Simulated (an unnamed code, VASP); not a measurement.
## GaP: VASP beside the unnamed code

```
Ga P
1.0
     3.45666    0.00000    0.00000
     0.00000    3.45666    0.00000
     0.00000    0.00000    2.80256
Ga P
1 1
Direct
  0.00000 0.00000 0.00000
  0.50000 0.50000 0.50000
```

Alike in both runs: task relaxation of cell and atoms; functional PBEsol-based screened hybrid with a share of 0.25 of exact exchange and HFSCREEN = 0.207; k mesh 4 × 4 × 5; occupations fermi-dirac, width 0.05 eV; no spin polarisation.

|  | VASP | unnamed code |
| --- | --- | --- |
| version | VASP 6.6.1 | unnamed code |
| potentials or method | VASP PAW PBE potentials, release 64 (Ga_d, P) | unnamed-code PAW |
| plane-wave cutoff (eV) | 600 | 420 |
| valence electrons in the cell | 18 | 18 |

```csv
,VASP,unnamed code,unnamed code less VASP
"gap on the k mesh at the Fermi level, each at its own relaxed structure (eV)",none,none,-
relaxed volume (Å³/atom),15.70,15.70,-0.001
relaxed length of the cell vector where the two differ most in proportion (Å),2.966,2.966,-0.0002
```

VASP's potentials were made for PBE, not for PBEsol-based screened hybrid. A gap of «none» marks a metal or a gap that the smearing closes.

The k mesh is coarse, so the values compare programs but aren't converged. Noted on the unnamed code's run: the plane-wave basis is chosen anew once the cell has moved, so the energies of steps on either side of that aren't comparable.

Cost of the runs:

|  | VASP | unnamed code |
| --- | --- | --- |
| wall time | not given | 50 s |
| run on | 1 core | 2 threads |
| processor | Intel Xeon 8259CL | AMD EPYC 7R13 (Zen 3) |
| GPUs | none | 1 NVIDIA H100 GPU |
| launch command | `mpirun -np 1 vasp_std > vasp.out` | not recorded |

Each run was timed once on a host shared with other jobs, which can slow it. The unnamed code's time covers its whole relaxation, of 8 steps. The unnamed code was a development build. These times show the scale of the cost.
